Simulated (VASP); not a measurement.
CeC, 2 atoms in the cell. Symmetry: Fm-3m, No. 225, cubic system. The conventional cell has a = 5.192 Å, b = 5.192 Å, c = 5.192 Å, α = 90.00°, β = 90.00°, γ = 90.00°. Ce (site symmetry m-3m) has 6 C at 2.60 Å within 3.4 Å. Within 3.4 Å of C (site symmetry m-3m) lie 6 Ce at 2.60 Å. 

```yaml
Program: VASP 6.6.1
Task: single point
Functional: PBEsol
Potentials_or_basis: VASP PAW PBE potentials, release 64 (Ce, C)
Cutoff: 600 eV
k_mesh: 5 × 5 × 5
Occupations: gaussian, width 0.05 eV
Spin: collinear spin, ferromagnetic start
Starting_moments: "[0.7, 0.0] μB"
Dipole_correction: no
Further_INCAR_settings: ALGO = Normal; EDIFF = 1e-06; NBANDS = 19
```

Potentials or basis: VASP PAW PBE potentials, release 64 (Ce, C).

Run with:

```console
$ cat potpaw_PBE.64/Ce/POTCAR potpaw_PBE.64/C/POTCAR > POTCAR
$ mpirun -np 1 vasp_std > vasp.out
```

Hardware: 1 thread of Intel Xeon 8481C, with other jobs on the host.

Problem. Estimate the wall time of this run.

Solution. Wall time 45 s on 1 thread of Intel Xeon 8481C, with other jobs on the host, peak memory 0.21 GiB. Counts: scf iterations 21, k points 10.
